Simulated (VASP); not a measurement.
A run of VASP 6.6.1 is set up as follows.

The input INCAR:

```
PREC = Accurate
ENCUT = 520
EDIFF = 1E-6
ISMEAR = -1
SIGMA = 0.02
LREAL = F
LASPH = T
NELM = 80
ALGO = Normal
ISIF = 2
LWAVE = F
LCHARG = F
GGA = PE
NBANDS = 46
```

Contents of KPOINTS:

```
Automatic mesh
0
Gamma
  8 6 1
```

File POSCAR:

```
GaP
1.0
    3.8933171696      0.0000000000      0.0000000000
    0.0000000000      5.5059819439      0.0000000000
    0.0000000000      0.0000000000     21.8400000000
Ga P
4 4
Direct
    0.0000000000      0.8291993463      0.3863474536
    0.5000000000      0.3994734531      0.4502382994
    0.0000000000      0.8994746716      0.5497614168
    0.5000000000      0.3291876643      0.6136506029
    0.5000000000      0.6229014730      0.3563066869
    0.0000000000      0.1484352846      0.4574249850
    0.5000000000      0.6484331079      0.5425763463
    0.0000000000      0.1228949992      0.6436942080
```

Potentials or basis: VASP PAW PBE potentials, release 64 (Ga_d, P).

Launch:

```console
$ cat potpaw_PBE.64/Ga_d/POTCAR potpaw_PBE.64/P/POTCAR > POTCAR
$ mpirun -np 1 vasp_std > vasp.out
```

Question: Predict the band gap on the k mesh.

Answer: 1.37 eV, indirect (least direct gap 1.86 eV).

Question: Predict the largest force.

Answer: 0.008 eV/Å.

Forces on the atoms (eV/Å):
```
Ga   0.000 -0.004 -0.003
Ga   0.000  0.002 -0.005
Ga   0.000  0.002  0.005
Ga   0.000 -0.004  0.003
P    0.000  0.004  0.006
P    0.000 -0.002 -0.001
P    0.000 -0.002  0.000
P    0.000  0.004 -0.006
```

Timing: the PBE single point behind this (8 atoms in its input) took 22 min of wall time on one MPI rank of AMD EPYC 7R43 (Zen 3). The host was shared with other jobs, which can slow a run.
